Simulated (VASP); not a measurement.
# CsBr (R-3m) in VASP: further runs

Runs on CsBr. Level: PBEsol. Tasks: single point.

Everything below comes from runs of VASP 6.6.1. Logs are shortened: lines on timing, memory, paths and dates and some standing lists are left out, and cuts for length are marked.

### 1 The cell of the first run

The typed cell holds 6 atoms: a = 5.081 Å, b = 5.081 Å, c = 12.453 Å, α = 90.00°, β = 90.00°, γ = 120.00°.

### 2 Single point, PBEsol

The input, INCAR:

```
SYSTEM = CsBr
ALGO = Normal
EDIFF = 1E-7
ENCUT = 520
GGA = PS
ISIF = 2
ISMEAR = 0
LASPH = .TRUE.
LCHARG = .FALSE.
LREAL = .FALSE.
LWAVE = .FALSE.
NBANDS = 33
NELM = 100
PREC = Accurate
SIGMA = 0.02
```

The input, KPOINTS:

```
k-points
0
G
  6 6 2
  0 0 0
```

The input, POSCAR:

```
CsBr
1.0
    5.0814274985      0.0000000000      0.0000000000
   -2.5407137493      4.4006453012      0.0000000000
    0.0000000000      0.0000000000     12.4530584068
Cs Br
3 3
Direct
    0.0000000000      0.0000000000      0.0000000000
    0.3333333333      0.6666666667      0.3333333333
    0.6666666667      0.3333333333      0.6666666667
    0.6666666667      0.3333333333      0.1666666667
    0.0000000000      0.0000000000      0.5000000000
    0.3333333333      0.6666666667      0.8333333333
```

Potentials or basis: VASP PAW PBE potentials, release 64 (Cs_sv, Br).

Launch:

```sh
cat potpaw_PBE.64/Cs_sv/POTCAR potpaw_PBE.64/Br/POTCAR > POTCAR
mpirun -np 1 vasp_std > vasp.out
```

OUTCAR:

```text
SYSTEM = CsBr
   EDIFF = 1E-7
   ENCUT = 520
   GGA = PS
   ISIF = 2
   ISMEAR = 0
   LASPH = .TRUE.
   LREAL = .FALSE.
   NELM = 100
   PREC = Accurate

 ion  position               nearest neighbor table
   1  0.000  0.000  0.000-
   2  0.333  0.667  0.333-
   3  0.667  0.333  0.667-
   4  0.667  0.333  0.167-
   5  0.000  0.000  0.500-
   6  0.333  0.667  0.833-

  LATTYP: Found a hexagonal cell.
 ALAT       =     5.0814274985
 C/A-ratio  =     2.4507007943

  Lattice vectors:

 A1 = (   5.0814274985,   0.0000000000,   0.0000000000)
 A2 = (  -2.5407137493,   4.4006453012,   0.0000000000)
 A3 = (   0.0000000000,   0.0000000000,  12.4530584068)

Analysis of symmetry for initial positions (statically):
=====================================================================
 Subroutine PRICEL returns following result:

  LATTYP: Found a trigonal (rhomboedric) cell.
 ALAT       =     5.0831025074
 COS(alpha) =     0.5003294706

  Lattice vectors:

 A1 = (   2.5407137490,  -1.4668817669,   4.1510194685)
 A2 = (  -0.0000000003,   2.9337635343,   4.1510194685)
 A3 = (  -2.5407137487,  -1.4668817674,   4.1510194698)

   3 primitive cells build up your supercell.

 Routine SETGRP: Setting up the symmetry group for a
 hexagonal supercell.

 Subroutine GETGRP returns: Found 12 space group operations
 (whereof 12 operations were pure point group operations)
 out of a pool of 24 trial point group operations.

The static configuration has the point symmetry D_3d.

Analysis of symmetry for dynamics (positions and initial velocities):
=====================================================================
 Subroutine PRICEL returns following result:

  LATTYP: Found a trigonal (rhomboedric) cell.
 ALAT       =     5.0831025074
 COS(alpha) =     0.5003294706

  Lattice vectors:

 A1 = (   2.5407137490,  -1.4668817669,   4.1510194685)
 A2 = (  -0.0000000003,   2.9337635343,   4.1510194685)
 A3 = (  -2.5407137487,  -1.4668817674,   4.1510194698)

   3 primitive cells build up your supercell.

 Routine SETGRP: Setting up the symmetry group for a
 hexagonal supercell.

 Subroutine GETGRP returns: Found 12 space group operations
 (whereof 12 operations were pure point group operations)
 out of a pool of 24 trial point group operations.

The dynamic configuration has the point symmetry D_3d.

 Subroutine INISYM returns: Found 12 space group operations
 (whereof 12 operations are pure point group operations),
 and found     3 'primitive' translations

----------------------------------------------------------------------------------------

                                     Primitive cell

  volume of cell :      92.8233

  direct lattice vectors                    reciprocal lattice vectors
     2.540713749 -1.466881767  4.151019469     0.196795094 -0.113619700  0.080301559
    -0.000000000  2.933763534  4.151019469     0.000000000  0.227239400  0.080301559
    -2.540713749 -1.466881767  4.151019470    -0.196795094 -0.113619700  0.080301559

  length of vectors
     5.083102507  5.083102508  5.083102508     0.241010551  0.241010551  0.241010551

  position of ions in fractional coordinates (direct lattice)
     0.000000000  0.000000000  0.000000000
     0.500000000  0.500000000  0.500000000

  ion indices of the primitive-cell ions
   primitive index   ion index
                 1           1
                 2           4

----------------------------------------------------------------------------------------

 KPOINTS: k-points

Automatic generation of k-mesh.
 Grid dimensions read from file:
 generate k-points for:    6    6    2

 Generating k-lattice:

  Cartesian coordinates                     Fractional coordinates (reciprocal lattice)
     0.032799182  0.018936617  0.000000000     0.166666667  0.000000000  0.000000000
     0.000000000  0.037873233  0.000000000     0.000000000  0.166666667  0.000000000
     0.000000000  0.000000000  0.040150779     0.000000000  0.000000000  0.500000000

  Length of vectors
     0.037873233  0.037873233  0.040150779

  Shift w.r.t. Gamma in fractional coordinates (k-lattice)
     0.000000000  0.000000000  0.000000000

 Subroutine IBZKPT returns following result:
 ===========================================

 Found     14 irreducible k-points:

 Following reciprocal coordinates:
            Coordinates               Weight
  0.000000  0.000000  0.000000      1.000000
  0.166667  0.000000  0.000000      6.000000
  0.333333  0.000000  0.000000      6.000000
  0.500000  0.000000  0.000000      3.000000
  0.166667  0.166667  0.000000      6.000000
  0.333333  0.166667  0.000000     12.000000
  0.333333  0.333333  0.000000      2.000000
  0.000000  0.000000  0.500000      1.000000
  0.166667  0.000000  0.500000      6.000000
  0.333333  0.000000  0.500000      6.000000
  0.500000  0.000000  0.500000      3.000000
  0.166667  0.166667  0.500000      6.000000
  0.333333  0.166667  0.500000     12.000000
  0.333333  0.333333  0.500000      2.000000
   k-points           NKPTS =     14   k-points in BZ     NKDIM =     14   number of bands    NBANDS=     33
   number of dos      NEDOS =    301   number of ions     NIONS =      6
   total plane-waves  NPLWV = 153600
   dimension x,y,z NGX =    40 NGY =   40 NGZ =   96
   dimension x,y,z NGXF=    80 NGYF=   80 NGZF=  192
   ions per type =               3   3
   NGX,Y,Z   is equivalent  to a cutoff of  13.09, 13.09, 12.82 a.u.
   NGXF,Y,Z  is equivalent  to a cutoff of  26.17, 26.17, 25.63 a.u.
 SYSTEM =  CsBr
   PREC   = accura    normal or accurate (medium, high low for compatibility)
   ISTART =      0    job   : 0-new  1-cont  2-samecut
   ICHARG =      2    charge: 1-file 2-atom 10-const
   ISPIN  =      1    spin polarized calculation?
   LNONCOLLINEAR =      F non collinear calculations
   LSORBIT =      F    spin-orbit coupling
   LASPH  =      T    aspherical Exc in radial PAW
   ENCUT  =  520.0 eV  38.22 Ry    6.18 a.u.   9.45  9.45 23.15*2*pi/ulx,y,z
   NELM   =    100;   NELMIN=  2; NELMDL= -5     # of ELM steps
   EDIFF  = 0.1E-06   stopping-criterion for ELM
   LREAL  =      F    real-space projection
   EDIFFG = 0.1E-05   stopping-criterion for IOM
   NSW    =      0    number of steps for IOM
   IBRION =     -1    ionic relax: 0-MD 1-quasi-New 2-CG
   NFREE  =      0    steps in history (QN), initial steepest desc. (CG)
   ISIF   =      2    stress and relaxation
   ISYM   =      2    0-nonsym 1-usesym 2-fastsym
   POTIM  = 0.5000    time-step for ionic-motion
   TEBEG  =    0.0;   TEEND  =   0.0 temperature during run
   PSTRESS=    0.0 pullay stress
   NELECT =      48.0000    total number of electrons
   NUPDOWN=      -1.0000    fix difference up-down
   EMIN   =  10.00;   EMAX   =-10.00  energy-range for DOS
   EFERMI =   0.00;   METHOD = LEGACY
   ISMEAR =     0;   SIGMA  =   0.02  broadening in eV -4-tet -1-fermi 0-gaus
   EFERMI_NEDOS =   21; number of points for ismear=-14 and -15
   IALGO  =     38    algorithm
   IMIX   =      4    mixing-type and parameters
     AMIX     =   0.40;   BMIX     =  1.00
     AMIX_MAG =   1.60;   BMIX_MAG =  1.00
  volume/ion in A,a.u.               =      46.41       313.20
  Fermi-wavevector in a.u.,A,eV,Ry     =   0.911093  1.721715 11.294057  0.830090
  Thomas-Fermi vector in A             =   2.035332
   LORBIT       =      0    0 simple, 1 ext, 2 COOP (PROOUT), +10 PAW based schemes
   GGA     = PS    functional components
   LHFCALC =     F    Hartree Fock is set to
   AEXX    =    0.0000 exact exchange contribution
   IVDW    =     0    specifies the selected vdW correction
   LEPSILON=     F    determine dielectric tensor
   LRPA    =     F    only Hartree local field effects (RPA)
 non-spin polarized calculation
 Gauss-broadening in eV      SIGMA  =   0.02
  energy-cutoff  :      520.00
  volume of cell :      278.47
 maximum number of plane-waves:      7536
 NGX is ok and might be reduce to    40
   NGX = 19   NGY = 19   NGZ = 47

 number of electron      48.0000002 magnetization

 Free energy of the ion-electron system (eV)
  ---------------------------------------------------
  ext. energy  EPLUGINS =         0.00000000
  ---------------------------------------------------
  free energy    TOTEN  =       -19.07448302 eV

  energy without entropy =      -19.07448302  energy(sigma->0) =      -19.07448302

 E-fermi :  -1.4023     XC(G=0):  -7.3876

 val. band max:       -1.4918153423   @ k =   0.0000   0.0000   0.0000
 cond. band min:       2.8375550081   @ k =   0.0000   0.0000   0.0000
 fundamental gap:      4.3293703504
 Fermi energy:        -1.4022590476

 k-point     1 :       0.0000    0.0000    0.0000
  band No.  band energies     occupation
      1     -20.7487      2.00000
      2     -20.7288      2.00000
      3     -20.7288      2.00000
      4     -13.6073      2.00000
      5     -13.6073      2.00000
      6     -13.5687      2.00000
[... 25 lines left out ...]
     32       4.9957      0.00000
     33       5.7255      0.00000

 k-point     2 :       0.1667    0.0000    0.0000
  band No.  band energies     occupation
      1     -20.7428      2.00000
      2     -20.7257      2.00000
      3     -20.7256      2.00000
      4     -13.6036      2.00000
      5     -13.5991      2.00000
      6     -13.5798      2.00000
[... 25 lines left out ...]
     32       5.2790      0.00000
     33       5.9672      0.00000

 k-point     3 :       0.3333    0.0000    0.0000
  band No.  band energies     occupation
      1     -20.7300      2.00000
      2     -20.7203      2.00000
      3     -20.7191      2.00000
      4     -13.6031      2.00000
      5     -13.5993      2.00000
      6     -13.5780      2.00000
[... 25 lines left out ...]
     32       6.2249      0.00000
     33       6.2535      0.00000

 k-point     4 :       0.5000    0.0000    0.0000
  band No.  band energies     occupation
      1     -20.7206      2.00000
      2     -20.7206      2.00000
      3     -20.7159      2.00000
      4     -13.6067      2.00000
      5     -13.6067      2.00000
      6     -13.5659      2.00000
[... 25 lines left out ...]
     32       6.6572      0.00000
     33       6.6977      0.00000

 k-point     5 :       0.1667    0.1667    0.0000
  band No.  band energies     occupation
      1     -20.7334      2.00000
      2     -20.7211      2.00000
      3     -20.7211      2.00000
      4     -13.5942      2.00000
      5     -13.5934      2.00000
      6     -13.5934      2.00000
[... 244 lines left out ...]
 k-point    12 :       0.1667    0.1667    0.5000
  band No.  band energies     occupation
      1     -20.7293      2.00000
      2     -20.7293      2.00000
      3     -20.7170      2.00000
      4     -13.5940      2.00000
      5     -13.5940      2.00000
      6     -13.5929      2.00000
[... 25 lines left out ...]
     32       6.2417      0.00000
     33       6.2464      0.00000

 k-point    13 :       0.3333    0.1667    0.5000
  band No.  band energies     occupation
      1     -20.7216      2.00000
      2     -20.7199      2.00000
      3     -20.7155      2.00000
      4     -13.6086      2.00000
      5     -13.5880      2.00000
      6     -13.5827      2.00000
[... 25 lines left out ...]
     32       6.5317      0.00000
     33       6.5890      0.00000

 k-point    14 :       0.3333    0.3333    0.5000
  band No.  band energies     occupation
      1     -20.7170      2.00000
      2     -20.7170      2.00000
      3     -20.7170      2.00000
      4     -13.5928      2.00000
      5     -13.5928      2.00000
      6     -13.5928      2.00000
[... 25 lines left out ...]
     32       6.2438      0.00000
     33       6.2438      0.00000

------------------------ aborting loop because EDIFF is reached ----------------------------------------

  FORCE on cell =-STRESS in cart. coord.  units (eV):
  Direction    XX          YY          ZZ          XY          YZ          ZX
  --------------------------------------------------------------------------------------
  -------------------------------------------------------------------------------------
  Total        0.1316171      0.1316171      0.1257925     -0.0000000     -0.0000000      0.0000000
  in kB        0.7572594      0.7572594      0.7237475     -0.0000000     -0.0000000      0.0000000
  external PRESSURE =       0.7460887 kB  Pullay stress =       0.0000000 kB

 VOLUME and BASIS-vectors are now :
 -----------------------------------------------------------------------------
  energy-cutoff  :      520.00
  volume of cell :      278.47
      direct lattice vectors                 reciprocal lattice vectors
     5.081427499  0.000000000  0.000000000     0.196795094  0.113619700  0.000000000
    -2.540713749  4.400645301  0.000000000     0.000000000  0.227239400  0.000000000
     0.000000000  0.000000000 12.453058407     0.000000000  0.000000000  0.080301559

 POSITION                                       TOTAL-FORCE (eV/Angst)
 -----------------------------------------------------------------------------------
      0.00000      0.00000      0.00000         0.000000      0.000000      0.000000
     -0.00000      2.93376      4.15102         0.000000      0.000000      0.000000
      2.54071      1.46688      8.30204        -0.000000     -0.000000     -0.000000
      2.54071      1.46688      2.07551        -0.000000      0.000000      0.000000
      0.00000      0.00000      6.22653        -0.000000      0.000000      0.000000
     -0.00000      2.93376     10.37755        -0.000000      0.000000      0.000000
 -----------------------------------------------------------------------------------
    total drift:                                0.000000     -0.000000     -0.000000

  FREE ENERGIE OF THE ION-ELECTRON SYSTEM (eV)
  ---------------------------------------------------
  free  energy   TOTEN  =       -19.0744830201 eV

  energy  without entropy=      -19.0744830201  energy(sigma->0) =      -19.07448302
```

Run time: 2.5 min. Hardware: 1 thread of Intel Xeon Platinum 8259CL at 2.50GHz (Skylake/Cascade Lake), shared host; peak memory 0.44 GiB.

What came out:

```
Free energy            : -19.0745 eV
Pressure               : 0.1 GPa
Band gap on the k mesh : 4.33 eV
```

Caveat: the PAW data sets were made with another functional, which shifts forces and pressure a little; spin-orbit coupling is left out, which moves the levels of the heavy elements.

(Continued in part 2 of 2.)
